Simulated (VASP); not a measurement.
# GeCl2 (Fm-3m) in VASP: notebook, part 2 of 2

VASP 6.6.1. The steps go on from the part before.

**5. Single point, PBE**

INCAR

```
PREC = Accurate ; ENCUT = 500
EDIFF = 1E-6 ; ISMEAR = 0
SIGMA = 0.01 ; LREAL = False
LASPH = True ; NELM = 120
ALGO = Normal ; ISIF = 2
LWAVE = False ; LCHARG = False
GGA = PE ; NBANDS = 21
GGA_COMPAT = False
```

KPOINTS

```
Automatic mesh
0
Gamma
  6 6 6
```

POSCAR

```
GeCl2
1.0
    0.0000000000      3.3100040808      3.3100040808
    3.3100040808      0.0000000000      3.3100040808
    3.3100040808      3.3100040808      0.0000000000
Ge Cl
1 2
Direct
    0.0000000000      0.0000000000      0.0000000000
    0.2500000000      0.2500000000      0.2500000000
    0.7500000000      0.7500000000      0.7500000000
```

Potentials or basis: VASP PAW PBE potentials, release 64 (Ge_d, Cl).

Launch:

```console
cat potpaw_PBE.64/Ge_d/POTCAR potpaw_PBE.64/Cl/POTCAR > POTCAR
mpirun -np 1 vasp_std > vasp.out
```

OUTCAR:

```text
PREC = Accurate
   ENCUT = 500
   EDIFF = 1E-6
   ISMEAR = 0
   LREAL = False
   LASPH = True
   NELM = 120
   ISIF = 2
   GGA = PE

 ion  position               nearest neighbor table
   1  0.000  0.000  0.000-
   2  0.250  0.250  0.250-
   3  0.750  0.750  0.750-

  LATTYP: Found a face centered cubic cell.
 ALAT       =     6.6200081616

  Lattice vectors:

 A1 = (   0.0000000000,   3.3100040808,   3.3100040808)
 A2 = (   3.3100040808,   0.0000000000,   3.3100040808)
 A3 = (   3.3100040808,   3.3100040808,   0.0000000000)

Analysis of symmetry for initial positions (statically):
=====================================================================
 Subroutine PRICEL returns:
 Original cell was already a primitive cell.

 Routine SETGRP: Setting up the symmetry group for a
 face centered cubic supercell.

 Subroutine GETGRP returns: Found 48 space group operations
 (whereof 48 operations were pure point group operations)
 out of a pool of 48 trial point group operations.
[... 151 lines left out ...]
  ext. energy  EPLUGINS =         0.00000000
  ---------------------------------------------------
  free energy    TOTEN  =       -10.06426396 eV

  energy without entropy =      -10.06426396  energy(sigma->0) =      -10.06426396

 E-fermi :   1.7192     XC(G=0):  -8.9601

 val. band max:        1.6461024741   @ k =   0.5000   0.0000   0.0000
 cond. band min:       4.3223074340   @ k =   0.1667   0.1667   0.0000
 fundamental gap:      2.6762049600
 Fermi energy:         1.7192122843

 k-point     1 :       0.0000    0.0000    0.0000
  band No.  band energies     occupation
      1     -22.4343      2.00000
      2     -22.4343      2.00000
      3     -22.4334      2.00000
      4     -22.4334      2.00000
      5     -22.4334      2.00000
      6     -12.8309      2.00000
[... 373 lines left out ...]
     20      12.5114      0.00000
     21      13.0849      0.00000

------------------------ aborting loop because EDIFF is reached ----------------------------------------

  FORCE on cell =-STRESS in cart. coord.  units (eV):
  Direction    XX          YY          ZZ          XY          YZ          ZX
  --------------------------------------------------------------------------------------
  -------------------------------------------------------------------------------------
  Total       -0.0695944     -0.0695944     -0.0695944      0.0000000      0.0000000     -0.0000000
  in kB       -1.5373369     -1.5373369     -1.5373369      0.0000000      0.0000000     -0.0000000
  external PRESSURE =      -1.5373369 kB  Pullay stress =       0.0000000 kB

 VOLUME and BASIS-vectors are now :
 -----------------------------------------------------------------------------
  energy-cutoff  :      500.00
  volume of cell :       72.53
      direct lattice vectors                 reciprocal lattice vectors
     0.000000000  3.310004081  3.310004081    -0.151057216  0.151057216  0.151057216
     3.310004081  0.000000000  3.310004081     0.151057216 -0.151057216  0.151057216
     3.310004081  3.310004081  0.000000000     0.151057216  0.151057216 -0.151057216

 POSITION                                       TOTAL-FORCE (eV/Angst)
 -----------------------------------------------------------------------------------
      0.00000      0.00000      0.00000        -0.000000     -0.000000     -0.000000
      1.65500      1.65500      1.65500        -0.000000     -0.000000      0.000000
      4.96501      4.96501      4.96501         0.000000      0.000000      0.000000
 -----------------------------------------------------------------------------------
    total drift:                               -0.000000      0.000000      0.000000

  FREE ENERGIE OF THE ION-ELECTRON SYSTEM (eV)
  ---------------------------------------------------
  free  energy   TOTEN  =       -10.0642639574 eV

  energy  without entropy=      -10.0642639574  energy(sigma->0) =      -10.06426396
```

OSZICAR:

```text
N       E                     dE             d eps       ncg     rms          rms(c)
DAV:   1     0.233265940718E+03    0.23327E+03   -0.13364E+04   861   0.233E+03
DAV:   2     0.221974924562E+02   -0.21107E+03   -0.19871E+03   794   0.608E+02
DAV:   3    -0.935895596649E+01   -0.31556E+02   -0.31253E+02   787   0.132E+02
DAV:   4    -0.106702768499E+02   -0.13113E+01   -0.13102E+01   812   0.305E+01
DAV:   5    -0.107087886716E+02   -0.38512E-01   -0.38509E-01   899   0.561E+00    0.512E+00
DAV:   6    -0.100827617316E+02    0.62603E+00   -0.15193E+00   902   0.748E+00    0.296E+00
DAV:   7    -0.100609018584E+02    0.21860E-01   -0.30167E-01   884   0.254E+00    0.174E+00
DAV:   8    -0.100664883821E+02   -0.55865E-02   -0.56277E-02   881   0.227E+00    0.360E-01
DAV:   9    -0.100639123873E+02    0.25760E-02   -0.11105E-02   934   0.862E-01    0.901E-02
DAV:  10    -0.100641819229E+02   -0.26954E-03   -0.10565E-03   812   0.202E-01    0.556E-02
DAV:  11    -0.100642607003E+02   -0.78777E-04   -0.83213E-05   807   0.599E-02    0.351E-02
DAV:  12    -0.100642634668E+02   -0.27665E-05   -0.12423E-05   792   0.452E-02    0.148E-02
DAV:  13    -0.100642639574E+02   -0.49057E-06   -0.63142E-06   782   0.264E-02
   1 F= -.10064264E+02 E0= -.10064264E+02  d E =-.639438E-27
```

It took 17 s on 1 thread of Intel Xeon 8481C, shared host; peak memory 0.2 GiB.

Results:

| Property | Result |
| --- | --- |
| Free energy | -10.0643 eV |
| Pressure | -0.2 GPa |
| Band gap on the k mesh | 2.68 eV (least direct gap 3.08 eV) |

**6. The runs side by side**

| spin | cell | smearing | gap on the mesh (eV) | pressure (GPa) |
| --- | --- | --- | --- | --- |
| off | a = 4.681 Å, angles 60.0°, 3 atoms | gaussian 0.02 eV | 2.68 | -0.1 |
| collinear | a = 4.633 Å, angles 60.0°, 3 atoms | gaussian 0.02 eV | 2.62 | 1.4 |
| off | a = 4.585 Å, angles 60.0°, 3 atoms | tetrahedron | 2.54 | 3.0 |
| off | a = 4.681 Å, angles 60.0°, 3 atoms | gaussian 0.01 eV | 2.68 | -0.2 |

Alike in all rows: task single point; level PBE; potentials or basis VASP PAW PBE potentials, release 64 (Ge_d, Cl); k mesh 6 × 6 × 6; cutoff (eV) 500.

Total energies depend on the potentials used, so only differences within one code and one set of settings carry meaning.
